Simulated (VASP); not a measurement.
Here is a VASP 6.6.1 calculation.

File POSCAR:

```
AlCl
1.0
    0.0000000000      3.0169677359      3.0169677359
    3.0169677359      0.0000000000      3.0169677359
    3.0169677359      3.0169677359      0.0000000000
Al Cl
1 1
Direct
    0.5000000000      0.5000000000      0.5000000000
    0.0000000000      0.0000000000      0.0000000000
```

INCAR.step1

```
SYSTEM = AlCl
ALGO = Normal
EDIFF = 1E-5
ENCUT = 400
GGA = PE
GGA_COMPAT = .FALSE.
ISIF = 2
ISMEAR = -1
LASPH = .TRUE.
LCHARG = .FALSE.
LREAL = .FALSE.
LWAVE = .TRUE.
NBANDS = 12
NELM = 120
PREC = Accurate
SIGMA = 0.05
```

File INCAR.step2:

```
SYSTEM = AlCl
AEXX = 0.25
ALGO = Normal
EDIFF = 1E-6
ENCUT = 400
GGA = PS
GGA_COMPAT = .FALSE.
ISIF = 2
ISMEAR = -1
ISTART = 1
LASPH = .TRUE.
LCHARG = .FALSE.
LHFCALC = .TRUE.
LREAL = .FALSE.
LWAVE = .FALSE.
NBANDS = 12
NELM = 120
PREC = Accurate
PRECFOCK = Normal
SIGMA = 0.05
```

Contents of KPOINTS:

```
k-points
0
G
  4 4 4
  0 0 0
```

Potentials or basis: VASP PAW PBE potentials, release 64 (Al, Cl).

Run with:

```console
$ cat potpaw_PBE.64/Al/POTCAR potpaw_PBE.64/Cl/POTCAR > POTCAR
$ cp INCAR.step1 INCAR
$ mpirun -np 1 vasp_std > vasp.out
$ cp INCAR.step2 INCAR
$ mpirun -np 1 vasp_std > vasp.out
```

Predict the pressure.

-0.2 GPa.

Estimate the band gap on the k mesh.

1.66 eV.

Caveat: the k points lie up to 0.45 Å⁻¹ apart; the PAW data sets were made with another functional, which shifts forces and pressure a little. A k mesh can miss the band edges.

Timing: the VASP run behind this (2 atoms in its input) needed 90 s (wall time) on one MPI rank of Intel Xeon 8481C. The host was shared, so the time is rough.
